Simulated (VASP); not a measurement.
# MnGa3 (Fm-3m) in VASP: notebook

MnGa3 is run at these levels: PBEsol; tasks: single point.

Everything below comes from runs of VASP 6.6.1. Logs are shortened: lines on timing, memory, paths and dates and some standing lists are left out, and cuts for length are marked.

## Step 1: The cell of the first run

It takes space group Fm-3m (No. 225, cubic). Conventional cell: a = 6.354 Å, b = 6.354 Å, c = 6.354 Å, α = 90.00°, β = 90.00°, γ = 90.00°. Within 3.6 Å of Ga (site symmetry -43m) lie 10 Ga at 2.75 to 3.18 Å and 4 Mn at 2.75 Å. Within 3.6 Å of Ga (site symmetry m-3m) lie 8 Ga at 2.75 Å and 6 Mn at 3.18 Å. Within 3.6 Å of Mn (site symmetry m-3m) lie 14 Ga at 2.75 to 3.18 Å.

## Step 2: Single point, PBEsol

Contents of INCAR:

```
SYSTEM = MnGa3
PREC = Accurate
ENCUT = 520
EDIFF = 1E-6
ISMEAR = 0
SIGMA = 0.1
LREAL = .False.
LASPH = .True.
NELM = 60
ALGO = Fast
ISIF = 2
LWAVE = .False.
LCHARG = .True.
GGA = PS
LELF = .True.
LVHAR = .True.
NBANDS = 34
```

Contents of KPOINTS:

```
Automatic mesh
0
Gamma
  12 12 12
  0 0 0
```

Contents of POSCAR:

```
MnGa3
1.0
    0.0000000000      3.1769426454      3.1769426454
    3.1769426454      0.0000000000      3.1769426454
    3.1769426454      3.1769426454      0.0000000000
Ga Mn
3 1
Direct
    0.2500000000      0.2500000000      0.2500000000
    0.7500000000      0.7500000000      0.7500000000
    0.5000000000      0.5000000000      0.5000000000
    0.0000000000      0.0000000000      0.0000000000
```

Potentials or basis: VASP PAW PBE potentials, release 64 (Ga_d, Mn_pv).

Started as:

```console
cat potpaw_PBE.64/Ga_d/POTCAR potpaw_PBE.64/Mn_pv/POTCAR > POTCAR
mpirun -np 1 vasp_std > vasp.out
```

OUTCAR:

```text
SYSTEM = MnGa3
   PREC = Accurate
   ENCUT = 520
   EDIFF = 1E-6
   ISMEAR = 0
   LREAL = .False.
   LASPH = .True.
   NELM = 60
   ISIF = 2
   GGA = PS

 ion  position               nearest neighbor table
   1  0.250  0.250  0.250-   4 2.75   4 2.75   4 2.75   3 2.75   4 2.75   3 2.75   3 2.75   3 2.75

   2  0.750  0.750  0.750-   3 2.75   3 2.75   3 2.75   3 2.75   4 2.75   4 2.75   4 2.75   4 2.75

   3  0.500  0.500  0.500-   1 2.75   1 2.75   1 2.75   1 2.75   2 2.75   2 2.75   2 2.75   2 2.75

   4  0.000  0.000  0.000-   2 2.75   2 2.75   2 2.75   1 2.75   2 2.75   1 2.75   1 2.75   1 2.75

  LATTYP: Found a face centered cubic cell.
 ALAT       =     6.3538852908

  Lattice vectors:

 A1 = (   0.0000000000,   3.1769426454,   3.1769426454)
 A2 = (   3.1769426454,   0.0000000000,   3.1769426454)
 A3 = (   3.1769426454,   3.1769426454,   0.0000000000)

Analysis of symmetry for initial positions (statically):
=====================================================================
 Subroutine PRICEL returns:
 Original cell was already a primitive cell.

 Routine SETGRP: Setting up the symmetry group for a
 face centered cubic supercell.

 Subroutine GETGRP returns: Found 48 space group operations
 (whereof 48 operations were pure point group operations)
 out of a pool of 48 trial point group operations.

The static configuration has the point symmetry O_h .

Analysis of symmetry for dynamics (positions and initial velocities):
=====================================================================
 Subroutine PRICEL returns:
 Original cell was already a primitive cell.

 Routine SETGRP: Setting up the symmetry group for a
 face centered cubic supercell.

 Subroutine GETGRP returns: Found 48 space group operations
 (whereof 48 operations were pure point group operations)
 out of a pool of 48 trial point group operations.

The dynamic configuration has the point symmetry O_h .

 Subroutine INISYM returns: Found 48 space group operations
 (whereof 48 operations are pure point group operations),
 and found     1 'primitive' translations

----------------------------------------------------------------------------------------

                                     Primitive cell

  volume of cell :      64.1295

  direct lattice vectors                    reciprocal lattice vectors
     0.000000000  3.176942645  3.176942645    -0.157384018  0.157384018  0.157384018
     3.176942645  0.000000000  3.176942645     0.157384018 -0.157384018  0.157384018
     3.176942645  3.176942645  0.000000000     0.157384018  0.157384018 -0.157384018

  length of vectors
     4.492875376  4.492875376  4.492875376     0.272597116  0.272597116  0.272597116

  position of ions in fractional coordinates (direct lattice)
     0.250000000  0.250000000  0.250000000
     0.750000000  0.750000000  0.750000000
     0.500000000  0.500000000  0.500000000
     0.000000000  0.000000000  0.000000000

  ion indices of the primitive-cell ions
   primitive index   ion index
                 1           1
                 2           2
                 3           3
                 4           4

----------------------------------------------------------------------------------------

 KPOINTS: Automatic mesh

Automatic generation of k-mesh.
 Grid dimensions read from file:
 generate k-points for:   12   12   12

 Generating k-lattice:

  Cartesian coordinates                     Fractional coordinates (reciprocal lattice)
    -0.013115335  0.013115335  0.013115335     0.083333333  0.000000000  0.000000000
     0.013115335 -0.013115335  0.013115335     0.000000000  0.083333333  0.000000000
     0.013115335  0.013115335 -0.013115335     0.000000000  0.000000000  0.083333333

  Length of vectors
     0.022716426  0.022716426  0.022716426

  Shift w.r.t. Gamma in fractional coordinates (k-lattice)
     0.000000000  0.000000000  0.000000000

 Subroutine IBZKPT returns following result:
 ===========================================

 Found     72 irreducible k-points:

 Following reciprocal coordinates:
            Coordinates               Weight
  0.000000  0.000000  0.000000      1.000000
  0.083333  0.000000  0.000000      8.000000
  0.166667  0.000000  0.000000      8.000000
  0.250000  0.000000  0.000000      8.000000
  0.333333  0.000000  0.000000      8.000000
  0.416667  0.000000  0.000000      8.000000
[... 16 lines left out ...]
  0.500000  0.166667  0.000000     24.000000
 -0.416667  0.166667  0.000000     24.000000
 [... further k-points ...]
   k-points           NKPTS =     72   k-points in BZ     NKDIM =     72   number of bands    NBANDS=     34
   number of dos      NEDOS =    301   number of ions     NIONS =      4
   total plane-waves  NPLWV =  46656
   dimension x,y,z NGX =    36 NGY =   36 NGZ =   36
   dimension x,y,z NGXF=    72 NGYF=   72 NGZF=   72
   ions per type =               3   1
   NGX,Y,Z   is equivalent  to a cutoff of  13.32, 13.32, 13.32 a.u.
   NGXF,Y,Z  is equivalent  to a cutoff of  26.64, 26.64, 26.64 a.u.
 SYSTEM =  MnGa3
   PREC   = accura    normal or accurate (medium, high low for compatibility)
   ISTART =      0    job   : 0-new  1-cont  2-samecut
   ICHARG =      2    charge: 1-file 2-atom 10-const
   ISPIN  =      1    spin polarized calculation?
   LNONCOLLINEAR =      F non collinear calculations
   LSORBIT =      F    spin-orbit coupling
   LASPH  =      T    aspherical Exc in radial PAW
   ENCUT  =  520.0 eV  38.22 Ry    6.18 a.u.   8.35  8.35  8.35*2*pi/ulx,y,z
   NELM   =     60;   NELMIN=  2; NELMDL= -5     # of ELM steps
   EDIFF  = 0.1E-05   stopping-criterion for ELM
   LREAL  =      F    real-space projection
   EDIFFG = 0.1E-04   stopping-criterion for IOM
   NSW    =      0    number of steps for IOM
   IBRION =     -1    ionic relax: 0-MD 1-quasi-New 2-CG
   NFREE  =      0    steps in history (QN), initial steepest desc. (CG)
   ISIF   =      2    stress and relaxation
   ISYM   =      2    0-nonsym 1-usesym 2-fastsym
   POTIM  = 0.5000    time-step for ionic-motion
   TEBEG  =    0.0;   TEEND  =   0.0 temperature during run
   PSTRESS=    0.0 pullay stress
   NELECT =      52.0000    total number of electrons
   NUPDOWN=      -1.0000    fix difference up-down
   EMIN   =  10.00;   EMAX   =-10.00  energy-range for DOS
   EFERMI =   0.00;   METHOD = LEGACY
   ISMEAR =     0;   SIGMA  =   0.10  broadening in eV -4-tet -1-fermi 0-gaus
   EFERMI_NEDOS =   21; number of points for ismear=-14 and -15
   IALGO  =     68    algorithm
   IMIX   =      4    mixing-type and parameters
     AMIX     =   0.40;   BMIX     =  1.00
     AMIX_MAG =   1.60;   BMIX_MAG =  1.00
  volume/ion in A,a.u.               =      16.03       108.19
  Fermi-wavevector in a.u.,A,eV,Ry     =   1.526593  2.884842 31.708186  2.330486
  Thomas-Fermi vector in A             =   2.634605
   LORBIT       =      0    0 simple, 1 ext, 2 COOP (PROOUT), +10 PAW based schemes
   GGA     = PS    functional components
   LHFCALC =     F    Hartree Fock is set to
   AEXX    =    0.0000 exact exchange contribution
   IVDW    =     0    specifies the selected vdW correction
   LEPSILON=     F    determine dielectric tensor
   LRPA    =     F    only Hartree local field effects (RPA)
 non-spin polarized calculation
 RMM-DIIS sequential band-by-band and
 Gauss-broadening in eV      SIGMA  =   0.10
  energy-cutoff  :      520.00
  volume of cell :       64.13
 maximum number of plane-waves:      1759
 NGX is ok and might be reduce to    36
   NGX = 17   NGY = 17   NGZ = 17

 number of electron      52.0000016 magnetization

 Free energy of the ion-electron system (eV)
  ---------------------------------------------------
  ext. energy  EPLUGINS =         0.00000000
  ---------------------------------------------------
  free energy    TOTEN  =       -18.01554230 eV

  energy without entropy =      -17.99181558  energy(sigma->0) =      -18.00367894

 E-fermi :   6.6972     XC(G=0): -11.9623

 val. band max:        6.6812714638   @ k =   0.3333   0.2500   0.0000
 cond. band min:       6.7083927731   @ k =  -0.1667   0.2500   0.0833
 fundamental gap:      0.0271213093
 Fermi energy:         6.6971532426

 k-point     1 :       0.0000    0.0000    0.0000
  band No.  band energies     occupation
      1     -40.5673      2.00000
      2     -40.5673      2.00000
      3     -40.5673      2.00000
      4      -8.3963      2.00000
      5      -8.3963      2.00000
      6      -8.3832      2.00000
[... 26 lines left out ...]
     33      10.4691      0.00000
     34      10.4691      0.00000

 k-point     2 :       0.0833    0.0000    0.0000
  band No.  band energies     occupation
      1     -40.5673      2.00000
      2     -40.5673      2.00000
      3     -40.5673      2.00000
      4      -8.3923      2.00000
      5      -8.3923      2.00000
      6      -8.3857      2.00000
[... 26 lines left out ...]
     33      10.5147      0.00000
     34      10.6795      0.00000

 k-point     3 :       0.1667    0.0000    0.0000
  band No.  band energies     occupation
      1     -40.5674      2.00000
      2     -40.5673      2.00000
      3     -40.5673      2.00000
      4      -8.3919      2.00000
      5      -8.3919      2.00000
      6      -8.3911      2.00000
[... 26 lines left out ...]
     33      10.8225      0.00000
     34      10.8246      0.00000
[... 704 lines left out ...]
 k-point    23 :       0.5000    0.1667    0.0000
  band No.  band energies     occupation
      1     -40.5679      2.00000
      2     -40.5675      2.00000
      3     -40.5674      2.00000
      4      -8.4169      2.00000
      5      -8.4137      2.00000
      6      -8.3956      2.00000
[... 26 lines left out ...]
     33      13.7496      0.00000
     34      14.5616      0.00000

 k-point    24 :      -0.4167    0.1667    0.0000
  band No.  band energies     occupation
      1     -40.5679      2.00000
      2     -40.5675      2.00000
      3     -40.5674      2.00000
      4      -8.4158      2.00000
      5      -8.4154      2.00000
      6      -8.3954      2.00000
[... 26 lines left out ...]
     33      12.4743      0.00000
     34      13.1103      0.00000

 [... further k-points ...]

------------------------ aborting loop because EDIFF is reached ----------------------------------------

  FORCE on cell =-STRESS in cart. coord.  units (eV):
  Direction    XX          YY          ZZ          XY          YZ          ZX
  --------------------------------------------------------------------------------------
  -------------------------------------------------------------------------------------
  Total       -3.9374942     -3.9374942     -3.9374942      0.0000000      0.0000000     -0.0000000
  in kB      -98.3722022    -98.3722022    -98.3722022      0.0000000      0.0000000     -0.0000000
  external PRESSURE =     -98.3722022 kB  Pullay stress =       0.0000000 kB

 VOLUME and BASIS-vectors are now :
 -----------------------------------------------------------------------------
  energy-cutoff  :      520.00
  volume of cell :       64.13
      direct lattice vectors                 reciprocal lattice vectors
     0.000000000  3.176942645  3.176942645    -0.157384018  0.157384018  0.157384018
     3.176942645  0.000000000  3.176942645     0.157384018 -0.157384018  0.157384018
     3.176942645  3.176942645  0.000000000     0.157384018  0.157384018 -0.157384018

 POSITION                                       TOTAL-FORCE (eV/Angst)
 -----------------------------------------------------------------------------------
      1.58847      1.58847      1.58847        -0.000000     -0.000000     -0.000000
      4.76541      4.76541      4.76541        -0.000000     -0.000000     -0.000000
      3.17694      3.17694      3.17694         0.000000      0.000000      0.000000
      0.00000      0.00000      0.00000         0.000000      0.000000      0.000000
 -----------------------------------------------------------------------------------
    total drift:                                0.000000      0.000000      0.000000

  FREE ENERGIE OF THE ION-ELECTRON SYSTEM (eV)
  ---------------------------------------------------
  free  energy   TOTEN  =       -18.0155422987 eV

  energy  without entropy=      -17.9918155812  energy(sigma->0) =      -18.00367894
```

Wall time 2.6 min (1 thread of Intel Xeon Platinum 8488C (Sapphire Rapids), shared host); peak memory 0.29 GiB.

Results:

```
Free energy            : -18.0155 eV
Pressure               : -9.8 GPa
Band gap on the k mesh : zero (bands 26 and 27 overlap by 0.87 eV)
```

Levels at points of the mesh, in eV from the Fermi level:
```csv
k point,band 22,band 23,band 24,band 25,band 26,band 27,band 28,band 29,band 30,band 31
"(0.00, 0.00, 0.00)",-2.10,-1.48,-0.48,-0.48,0.58,0.73,0.73,0.73,2.92,2.92
"(0.50, 0.00, 0.00)",-2.48,-1.92,-0.92,-0.42,-0.42,0.34,0.34,1.82,1.82,2.46
"(0.50, 0.50, 0.00)",-3.50,-3.50,-1.43,-0.44,-0.44,-0.28,0.51,1.25,7.03,7.03
```

Caveat: the cell stands under tension; the PAW data sets were made with another functional, which shifts forces and pressure a little; the run has no spin polarisation.

(Continued in part 2 of 2.)
